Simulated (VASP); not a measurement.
A run of VASP 6.6.1 is set up as follows.

Contents of INCAR:

```
  PREC = Accurate
  ENCUT = 520
  EDIFF = 1E-6
  ISMEAR = -1
  SIGMA = 0.05
  LREAL = False
  LASPH = True
  NELM = 150
  ALGO = Normal
  ISIF = 2
  LWAVE = False
  LCHARG = False
  ISPIN = 2
  MAGMOM = 1 1 1 1 1 0 0
  LORBIT = 11
  LMAXMIX = 4
  METAGGA = R2SCAN
  LMIXTAU = True
  LUSE_VDW = True
  IVDW_NL = 2
  BPARAM = 11.95
  CPARAM = 0.0093
  NBANDS = 42
```

Contents of KPOINTS:

```
regular mesh
0
Gamma
  12 12 1
```

POSCAR

```
Ni5C2
1.0
    2.4920000000      0.0000000000      0.0000000000
   -1.2460000000      2.1581353062      0.0000000000
    0.0000000000      0.0000000000     24.5360000000
Ni C
5 2
Direct
    0.0000000000      0.0000000000      0.2649168569
    0.3333333333      0.6666666667      0.3478154548
    0.6666666667      0.3333333333      0.4307140528
    0.0000000000      0.0000000000      0.5136126508
    0.3333333333      0.6666666667      0.5965112488
    0.3333333333      0.6666666667      0.7350831431
    0.6666666667      0.3333333333      0.7350831431
```

Potentials or basis: VASP PAW PBE potentials, release 64 (Ni, C).

Launch:

```sh
$ cat potpaw_PBE.64/Ni/POTCAR potpaw_PBE.64/C/POTCAR > POTCAR
$ mpirun -np 1 vasp_std > vasp.out
```

(1) What does it give for the site moments?

(2) Estimate the net moment.

Results:

(1) Ni +0.81, +0.82, +0.69 (each value once); C -0.02, +0.03 μB.

(2) 3.86 μB per cell.

Time and hardware: the VASP run behind this (7 atoms in its input) needed 34 min of wall time on one MPI rank of Intel Xeon 6975P-C (Granite Rapids). The host was shared, so the time is rough.
